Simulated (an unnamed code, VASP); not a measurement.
# Ti4N4F: VASP beside the unnamed code

```xyz
9
Lattice="2.9726 0.0000 0.0000 -1.4863 2.5744 0.0000 0.0000 0.0000 27.4950" Properties=species:S:1:pos:R:3 pbc="T T T"
N     0.0000    1.7162    8.5000
N     0.0000    0.0000   10.9271
N     1.4863    0.8581   13.3465
N     0.0000    1.7162   15.8193
Ti    1.4863    0.8581    9.7136
Ti    0.0000    1.7162   12.1407
Ti    0.0000    0.0000   14.5779
Ti    1.4863    0.8581   16.8781
F     1.4863    2.1453   17.7266
```

Alike in both runs: task single point; functional PBEsol; k mesh 12 × 12 × 1; occupations gaussian, width 0.1 eV; no spin polarisation.

|  | VASP | unnamed code |
| --- | --- | --- |
| version | VASP 6.6.1 | unnamed code |
| potentials or method | VASP PAW PBE potentials, release 64 (N, Ti_sv, F) | scalar-relativistic, plane waves, PAW |
| plane-wave cutoff (eV) | 520 | 420 |
| valence electrons in the cell | 75 | 75 |

The unnamed code gave:

| Quantity | Value |
| --- | --- |
| gap on the k mesh at the Fermi level (eV) | none |
| rms of the force components (eV/Å) | 4.850 |
| work function, face that differs most (eV) | 1.44 |

Problem. Which values does VASP return?

Solution. gap on the k mesh at the Fermi level (eV): none; rms of the force components (eV/Å): 5.069; work function, face that differs most (eV): 1.39.

VASP's potentials were made for PBE, not for PBEsol. A gap of «none» marks a metal or a gap that the smearing closes. The unnamed code's warnings: xc potential rough in thin density.

Time and hardware:

- unnamed code: 17 s of wall time on 2 threads of an Intel Xeon 6975P-C (Granite Rapids), started by `dft run input.yaml --threads 2 --pin off --max-ram 5120MiB --backend cpu --events-out ev --progress --plain --runs-dir out`.

Each run was timed once on a shared host, so it is rough. A run may also have computed things that aren't shown. The unnamed code was a development build. These times show the scale of the cost.
